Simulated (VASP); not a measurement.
# NbAgTe2Br3 (P6/mmm) in VASP: single point with PBE

Aim: the single point of NbAgTe2Br3 with PBE.

All numbers are computed with VASP 6.6.1; they aren't measurements. Logs are shortened: lines on timing, memory, paths and dates and some standing lists are left out, and cuts for length are marked.

### Step 1. The cell of the first run

It takes space group P6/mmm (No. 191, hexagonal). The conventional cell has a = 9.601 Å, b = 9.601 Å, c = 4.975 Å, α = 90.00°, β = 90.00°, γ = 120.00°. Nb (site symmetry 6/mmm) has 2 Ag at 2.49 Å within 3.3 Å. Ag (site symmetry 6/mmm) has 2 Nb at 2.49 Å within 3.3 Å. Te (site symmetry -6m2) has 3 Br at 2.77 Å within 3.7 Å. Within 3.7 Å of Br (site symmetry mmm) lie 2 Te at 2.77 Å.

The cell was generated, and may not be a known phase.

### Step 2. Single point, PBE

The input, INCAR:

```
SYSTEM = NbAgTe2Br3
  PREC = Accurate
  ENCUT = 500
  EDIFF = 1E-6
  ISMEAR = 0
  SIGMA = 0.15
  LREAL = .False.
  LASPH = .True.
  NELM = 120
  ALGO = Normal
  ISIF = 2
  LWAVE = .False.
  LCHARG = .False.
  GGA = PE
  NBANDS = 38
  GGA_COMPAT = .False.
```

The input, KPOINTS:

```
regular mesh
0
Gamma
  2 2 3
  0 0 0
```

The input, POSCAR:

```
NbAgTe2Br3
1.0
    9.6012370920      0.0000000000      0.0000000000
   -4.8006185460      8.3149152294      0.0000000000
    0.0000000000      0.0000000000      4.9747534081
Nb Ag Te Br
1 1 2 3
Direct
    0.0000000000      0.0000000000      0.5000000000
    0.0000000000      0.0000000000      0.0000000000
    0.3333333333      0.6666666667      0.5000000000
    0.6666666667      0.3333333333      0.5000000000
    0.5000000000      0.0000000000      0.5000000000
    0.0000000000      0.5000000000      0.5000000000
    0.5000000000      0.5000000000      0.5000000000
```

Potentials or basis: VASP PAW PBE potentials, release 64 (Nb_sv, Ag, Te, Br).

Launch:

```bash
$ cat potpaw_PBE.64/Nb_sv/POTCAR potpaw_PBE.64/Ag/POTCAR potpaw_PBE.64/Te/POTCAR potpaw_PBE.64/Br/POTCAR > POTCAR
$ mpirun -np 1 vasp_std > vasp.out
```

OUTCAR:

```text
SYSTEM = NbAgTe2Br3
   PREC = Accurate
   ENCUT = 500
   EDIFF = 1E-6
   ISMEAR = 0
   LREAL = .False.
   LASPH = .True.
   NELM = 120
   ISIF = 2
   GGA = PE

 ion  position               nearest neighbor table
   1  0.000  0.000  0.500-   2 2.49   2 2.49
   2  0.000  0.000  0.000-   1 2.49   1 2.49
   3  0.333  0.667  0.500-   5 2.77   6 2.77   7 2.77
   4  0.667  0.333  0.500-   5 2.77   6 2.77   7 2.77
   5  0.500  0.000  0.500-   3 2.77   4 2.77
   6  0.000  0.500  0.500-   3 2.77   4 2.77
   7  0.500  0.500  0.500-   3 2.77   4 2.77

  LATTYP: Found a hexagonal cell.
 ALAT       =     9.6012370920
 C/A-ratio  =     0.5181367110

  Lattice vectors:

 A1 = (   9.6012370920,   0.0000000000,   0.0000000000)
 A2 = (  -4.8006185460,   8.3149152294,   0.0000000000)
 A3 = (   0.0000000000,   0.0000000000,   4.9747534081)

Analysis of symmetry for initial positions (statically):
=====================================================================
 Subroutine PRICEL returns:
 Original cell was already a primitive cell.

 Routine SETGRP: Setting up the symmetry group for a
 hexagonal supercell.

 Subroutine GETGRP returns: Found 24 space group operations
 (whereof 24 operations were pure point group operations)
 out of a pool of 24 trial point group operations.

The static configuration has the point symmetry D_6h.

Analysis of symmetry for dynamics (positions and initial velocities):
=====================================================================
 Subroutine PRICEL returns:
 Original cell was already a primitive cell.

 Routine SETGRP: Setting up the symmetry group for a
 hexagonal supercell.

 Subroutine GETGRP returns: Found 24 space group operations
 (whereof 24 operations were pure point group operations)
 out of a pool of 24 trial point group operations.

The dynamic configuration has the point symmetry D_6h.

 Subroutine INISYM returns: Found 24 space group operations
 (whereof 24 operations are pure point group operations),
 and found     1 'primitive' translations

----------------------------------------------------------------------------------------

                                     Primitive cell

  volume of cell :     397.1518

  direct lattice vectors                    reciprocal lattice vectors
     9.601237092  0.000000000  0.000000000     0.104153245  0.060132904  0.000000000
    -4.800618546  8.314915229  0.000000000     0.000000000  0.120265808  0.000000000
     0.000000000  0.000000000  4.974753408     0.000000000  0.000000000  0.201014989

  length of vectors
     9.601237092  9.601237092  4.974753408     0.120265808  0.120265808  0.201014989

  position of ions in fractional coordinates (direct lattice)
     0.000000000  0.000000000  0.500000000
     0.000000000  0.000000000  0.000000000
     0.333333333  0.666666667  0.500000000
     0.666666667  0.333333333  0.500000000
     0.500000000  0.000000000  0.500000000
     0.000000000  0.500000000  0.500000000
     0.500000000  0.500000000  0.500000000

  ion indices of the primitive-cell ions
   primitive index   ion index
                 1           1
                 2           2
                 3           3
                 4           4
                 5           5
                 6           6
                 7           7

----------------------------------------------------------------------------------------

 KPOINTS: regular mesh

Automatic generation of k-mesh.
 Grid dimensions read from file:
 generate k-points for:    2    2    3

 Generating k-lattice:

  Cartesian coordinates                     Fractional coordinates (reciprocal lattice)
     0.052076623  0.030066452  0.000000000     0.500000000  0.000000000  0.000000000
     0.000000000  0.060132904  0.000000000     0.000000000  0.500000000  0.000000000
     0.000000000  0.000000000  0.067004996     0.000000000  0.000000000  0.333333333

  Length of vectors
     0.060132904  0.060132904  0.067004996

  Shift w.r.t. Gamma in fractional coordinates (k-lattice)
     0.000000000  0.000000000  0.000000000

 Subroutine IBZKPT returns following result:
 ===========================================

 Found      4 irreducible k-points:

 Following reciprocal coordinates:
            Coordinates               Weight
  0.000000  0.000000  0.000000      1.000000
  0.500000  0.000000  0.000000      3.000000
  0.000000  0.000000  0.333333      2.000000
  0.500000  0.000000  0.333333      6.000000
   k-points           NKPTS =      4   k-points in BZ     NKDIM =      4   number of bands    NBANDS=     38
   number of dos      NEDOS =    301   number of ions     NIONS =      7
   total plane-waves  NPLWV = 176400
   dimension x,y,z NGX =    70 NGY =   70 NGZ =   36
   dimension x,y,z NGXF=   140 NGYF=  140 NGZF=   72
   ions per type =               1   1   2   3
   NGX,Y,Z   is equivalent  to a cutoff of  12.12, 12.12, 12.03 a.u.
   NGXF,Y,Z  is equivalent  to a cutoff of  24.24, 24.24, 24.06 a.u.
 SYSTEM =  NbAgTe2Br3
   PREC   = accura    normal or accurate (medium, high low for compatibility)
   ISTART =      0    job   : 0-new  1-cont  2-samecut
   ICHARG =      2    charge: 1-file 2-atom 10-const
   ISPIN  =      1    spin polarized calculation?
   LNONCOLLINEAR =      F non collinear calculations
   LSORBIT =      F    spin-orbit coupling
   LASPH  =      T    aspherical Exc in radial PAW
   ENCUT  =  500.0 eV  36.75 Ry    6.06 a.u.  17.51 17.51  9.07*2*pi/ulx,y,z
   NELM   =    120;   NELMIN=  2; NELMDL= -5     # of ELM steps
   EDIFF  = 0.1E-05   stopping-criterion for ELM
   LREAL  =      F    real-space projection
   EDIFFG = 0.1E-04   stopping-criterion for IOM
   NSW    =      0    number of steps for IOM
   IBRION =     -1    ionic relax: 0-MD 1-quasi-New 2-CG
   NFREE  =      0    steps in history (QN), initial steepest desc. (CG)
   ISIF   =      2    stress and relaxation
   ISYM   =      2    0-nonsym 1-usesym 2-fastsym
   POTIM  = 0.5000    time-step for ionic-motion
   TEBEG  =    0.0;   TEEND  =   0.0 temperature during run
   PSTRESS=    0.0 pullay stress
   NELECT =      57.0000    total number of electrons
   NUPDOWN=      -1.0000    fix difference up-down
   EMIN   =  10.00;   EMAX   =-10.00  energy-range for DOS
   EFERMI =   0.00;   METHOD = LEGACY
   ISMEAR =     0;   SIGMA  =   0.15  broadening in eV -4-tet -1-fermi 0-gaus
   EFERMI_NEDOS =   21; number of points for ismear=-14 and -15
   IALGO  =     38    algorithm
   IMIX   =      4    mixing-type and parameters
     AMIX     =   0.40;   BMIX     =  1.00
     AMIX_MAG =   1.60;   BMIX_MAG =  1.00
  volume/ion in A,a.u.               =      56.74       382.87
  Fermi-wavevector in a.u.,A,eV,Ry     =   0.857132  1.619744  9.995858  0.734675
  Thomas-Fermi vector in A             =   1.974139
   LORBIT       =      0    0 simple, 1 ext, 2 COOP (PROOUT), +10 PAW based schemes
   GGA     = PE    functional components
   LHFCALC =     F    Hartree Fock is set to
   AEXX    =    0.0000 exact exchange contribution
   IVDW    =     0    specifies the selected vdW correction
   LEPSILON=     F    determine dielectric tensor
   LRPA    =     F    only Hartree local field effects (RPA)
 non-spin polarized calculation
 Gauss-broadening in eV      SIGMA  =   0.15
  energy-cutoff  :      500.00
  volume of cell :      397.15
 maximum number of plane-waves:     10105
   NGX = 35   NGY = 35   NGZ = 19

 number of electron      57.0000000 magnetization

 Free energy of the ion-electron system (eV)
  ---------------------------------------------------
  ext. energy  EPLUGINS =         0.00000000
  ---------------------------------------------------
  free energy    TOTEN  =       -16.28441411 eV

  energy without entropy =      -16.12260750  energy(sigma->0) =      -16.20351081

 E-fermi :  -0.2600     XC(G=0):  -6.0980

 val. band max:       -0.4287100641   @ k =   0.5000   0.0000   0.0000
 cond. band min:      -0.2023755700   @ k =   0.5000   0.0000   0.3333
 fundamental gap:      0.2263344941
 Fermi energy:        -0.2600496238

 k-point     1 :       0.0000    0.0000    0.0000
  band No.  band energies     occupation
      1     -55.9094      2.00000
      2     -32.1205      2.00000
      3     -32.1205      2.00000
      4     -31.7747      2.00000
      5     -15.3962      2.00000
      6     -15.0993      2.00000
[... 30 lines left out ...]
     37       2.8373      0.00000
     38       3.7983      0.00000

 k-point     2 :       0.5000    0.0000    0.0000
  band No.  band energies     occupation
      1     -55.9094      2.00000
      2     -32.1205      2.00000
      3     -32.1205      2.00000
      4     -31.7747      2.00000
      5     -15.3063      2.00000
      6     -15.2081      2.00000
[... 30 lines left out ...]
     37       2.2711      0.00000
     38       3.7683      0.00000

 k-point     3 :       0.0000    0.0000    0.3333
  band No.  band energies     occupation
      1     -55.9074      2.00000
      2     -32.1214      2.00000
      3     -32.1214      2.00000
      4     -31.8094      2.00000
      5     -15.3863      2.00000
      6     -15.0917      2.00000
[... 30 lines left out ...]
     37       3.4702      0.00000
     38       3.4702      0.00000

 k-point     4 :       0.5000    0.0000    0.3333
  band No.  band energies     occupation
      1     -55.9074      2.00000
      2     -32.1214      2.00000
      3     -32.1214      2.00000
      4     -31.8094      2.00000
      5     -15.2970      2.00000
      6     -15.1996      2.00000
[... 30 lines left out ...]
     37       3.0376      0.00000
     38       3.3031      0.00000

------------------------ aborting loop because EDIFF is reached ----------------------------------------

  FORCE on cell =-STRESS in cart. coord.  units (eV):
  Direction    XX          YY          ZZ          XY          YZ          ZX
  --------------------------------------------------------------------------------------
  -------------------------------------------------------------------------------------
  Total        0.8036285      0.8036285      0.0486451      0.0000000      0.0000000     -0.0000000
  in kB        3.2419726      3.2419726      0.1962424      0.0000000      0.0000000     -0.0000000
  external PRESSURE =       2.2267292 kB  Pullay stress =       0.0000000 kB

 VOLUME and BASIS-vectors are now :
 -----------------------------------------------------------------------------
  energy-cutoff  :      500.00
  volume of cell :      397.15
      direct lattice vectors                 reciprocal lattice vectors
     9.601237092  0.000000000  0.000000000     0.104153245  0.060132904  0.000000000
    -4.800618546  8.314915229  0.000000000     0.000000000  0.120265808  0.000000000
     0.000000000  0.000000000  4.974753408     0.000000000  0.000000000  0.201014989

 POSITION                                       TOTAL-FORCE (eV/Angst)
 -----------------------------------------------------------------------------------
      0.00000      0.00000      2.48738        -0.000000      0.000000     -0.000000
      0.00000      0.00000      0.00000        -0.000000      0.000000     -0.000000
     -0.00000      5.54328      2.48738         0.000000      0.000000     -0.000000
      4.80062      2.77164      2.48738        -0.000000      0.000000      0.000000
      4.80062      0.00000      2.48738         0.000000      0.000000     -0.000000
     -2.40031      4.15746      2.48738        -0.000000      0.000000     -0.000000
      2.40031      4.15746      2.48738         0.000000      0.000000     -0.000000
 -----------------------------------------------------------------------------------
    total drift:                                0.000000     -0.000000      0.000000

  FREE ENERGIE OF THE ION-ELECTRON SYSTEM (eV)
  ---------------------------------------------------
  free  energy   TOTEN  =       -16.2844141139 eV

  energy  without entropy=      -16.1226075001  energy(sigma->0) =      -16.20351081
```

Wall time 2.1 min (1 thread of Intel Xeon 8481C, shared host); peak memory 0.44 GiB.

What came out:

```
Free energy            : -16.2844 eV
Pressure               : 0.2 GPa
Band gap on the k mesh : zero (an odd number of electrons rules out a gap without spin polarisation)
```

Caveat: the k points lie up to 0.42 Å⁻¹ apart, too coarse for converged energies and pressures of a metal; spin-orbit coupling is left out, which moves the levels of the heavy elements; an odd number of electrons without spin polarisation forces a metal; a magnetic or distorted state may lie lower.

The gap in the log of VASP goes by the Fermi energy; the results here count the filled bands.